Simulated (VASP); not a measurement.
Wanted: the native input for a VASP 6.6.1 run.

- Task: single point
- Functional: PBE
- Potentials or basis: VASP PAW PBE potentials, release 64 (F, H)
- Cutoff: 520 eV
- k mesh: 1 × 1 × 1
- Occupations: fermi-dirac, width 0.02 eV
- Spin: no spin polarisation
- Dipole correction: no
- Further INCAR settings: LREAL = Auto; ALGO = Normal; EDIFF = 1e-07; NBANDS = 56

The structure of HF lies in POSCAR:

```
HF
1.0
    7.2048320000      0.0000000000      0.0000000000
    0.0000000000      7.2048320000      0.0000000000
    0.0000000000      0.0000000000      7.2048320000
F H
10 10
Direct
    0.1190589871      0.0545883651      0.8377294571
    0.8569526673      0.2704435024      0.3545953604
    0.2526221291      0.7135350276      0.8563558456
    0.4666312830      1.0369152258      0.4536400016
    0.5294918743      0.2757316201      0.7171020782
    0.9134286545      1.0027575938      0.1144509685
    0.6480789559      0.7581578585      0.4133337183
    0.7296353336      0.5579866401      0.6883991188
    0.5456199395      0.4615374793      0.0835550364
    0.0328251929      0.6192649600      0.3616739433
    0.1798098831     -0.0605565820      0.8215597532
    0.8739135069      0.1530361846      0.2794929847
    0.2536769768      0.6647760836      0.9790790403
    0.5257166302      0.9150942034      0.4653266030
    0.5035093115      0.1725092271      0.6210693046
    0.9621043211      1.0305445012     -0.0032755795
    0.6749498115      0.6749636910      0.5214972396
    0.6541443298      0.4410373483      0.6995721760
    0.5901039747      0.3718337915      0.1713294633
   -0.0193203672      0.4988596542      0.3844503244
```

These files were run (other wordings do the same):

INCAR

```
SYSTEM = HF
PREC = Accurate
ENCUT = 520
EDIFF = 1E-7
ISMEAR = -1
SIGMA = 0.02
LREAL = Auto
LASPH = .True.
NELM = 60
ALGO = Normal
ISIF = 2
LWAVE = .False.
LCHARG = .False.
GGA = PE
NBANDS = 56
```

KPOINTS

```
regular mesh
0
Gamma
  1 1 1
  0 0 0
```

Potentials or basis: VASP PAW PBE potentials, release 64 (F, H).

Run with:

```bash
$ cat potpaw_PBE.64/F/POTCAR potpaw_PBE.64/H/POTCAR > POTCAR
$ mpirun -np 1 vasp_gam > vasp.out
```

Results of the run:

```yaml
Pressure: -1.4 GPa
Largest_force: 1.850 eV/Å
```

Caveat: the k points lie up to 0.87 Å⁻¹ apart, too coarse for converged energies, forces and pressures; the atoms stand as in a frame of molecular dynamics.

Run time: 47 s on 1 thread of Intel(R) Xeon(R) Platinum 8259CL CPU @ 2.50GHz (Skylake/Cascade Lake) (shared host), peak memory 0.34 GiB.
